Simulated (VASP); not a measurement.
Al3Pd, 4 atoms in the cell. It takes space group Fm-3m (No. 225, cubic). The conventional cell has a = 6.322 Å, b = 6.322 Å, c = 6.322 Å, α = 90.00°, β = 90.00°, γ = 90.00°. Al (site symmetry -43m) has 10 Al at 2.74 to 3.16 Å and 4 Pd at 2.74 Å within 3.6 Å. Al (site symmetry m-3m) has 8 Al at 2.74 Å and 6 Pd at 3.16 Å within 3.6 Å. Within 3.6 Å of Pd (site symmetry m-3m) lie 14 Al at 2.74 to 3.16 Å. The cell was generated, and may not be a known phase.

```yaml
Program: VASP 6.6.1
Task: single point
Functional: PBE
Potentials_or_basis: VASP PAW PBE potentials, release 64 (Al, Pd)
Cutoff: 500 eV
k_mesh: 4 × 4 × 4
Occupations: gaussian, width 0.1 eV
Spin: no spin polarisation
Dipole_correction: no
Further_INCAR_settings: ALGO = Normal; EDIFF = 1e-06; NBANDS = 18
```

Potentials or basis: VASP PAW PBE potentials, release 64 (Al, Pd).

Run with:

```console
$ cat potpaw_PBE.64/Al/POTCAR potpaw_PBE.64/Pd/POTCAR > POTCAR
$ mpirun -np 1 vasp_std > vasp.out
```

Hardware: 1 thread of Intel(R) Xeon(R) Processor (Emerald Rapids), with other jobs on the host.

Task: Estimate the wall time of this run.

Result: Wall time 12 s on 1 thread of Intel(R) Xeon(R) Processor (Emerald Rapids) (shared host), peak memory 0.2 GiB. Counts: scf iterations 12, k points 8.
